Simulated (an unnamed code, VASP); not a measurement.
Two plane-wave programs on Sc2AlAs3

```
Sc Al As
1.0
     5.22775    0.00000    0.00000
    -2.61387    4.52736    0.00000
     0.00000    0.00000    6.32572
Sc Al As
2 1 3
Direct
  0.33333 0.66667 0.00000
  0.66667 0.33333 0.00000
  0.00000 0.00000 0.00000
  0.33333 0.66667 0.50000
  0.66667 0.33333 0.50000
  0.00000 0.00000 0.50000
```

Alike in both runs: task relaxation of cell and atoms; functional PBE; k mesh 6 × 6 × 4; occupations gaussian, width 0.1 eV; no spin polarisation.

```csv
,VASP,unnamed code
version,VASP 6.6.1,unnamed code
potentials or method,"VASP PAW PBE potentials, release 64 (Sc_sv, Al, As)","scalar-relativistic, plane waves, PAW"
plane-wave cutoff (eV),600,420
valence electrons in the cell,40,70
```

VASP gave:

```
gap on the k mesh at the Fermi level, each at its own relaxed structure (eV)  : none
relaxed volume (Å³/atom)                                                      : 21.76
relaxed length of the cell vector where the two differ most in proportion (Å) : 5.279
```

Problem. Estimate the unnamed code's values.

Solution. gap on the k mesh at the Fermi level, each at its own relaxed structure (eV): none; relaxed volume (Å³/atom): 21.62; relaxed length of the cell vector where the two differ most in proportion (Å): 5.267.

A gap of «none» marks a metal or a gap that the smearing closes. VASP's potentials hold 40 valence electrons a cell and the unnamed code's 70, so a difference there can come from the potentials and not from the codes.

Time and hardware:

|  | VASP | unnamed code |
| --- | --- | --- |
| wall time | not given | 53 s |
| run on | 1 core | 1 thread |
| processor | Intel Xeon 6975P-C (Granite Rapids) | Intel Xeon Platinum 8488C (Sapphire Rapids) |
| launch command | `mpirun -np 1 vasp_std > vasp.out` | `dft run input.yaml --threads 1 --pin off --max-ram 2560MiB --backend cpu --events-out ev --progress --plain --runs-dir out` |

Each time is that of a single run on a host shared with other jobs, which can slow it. The unnamed code's time covers its whole relaxation, of 5 steps. The unnamed code was a development build. These times show the scale of the cost.
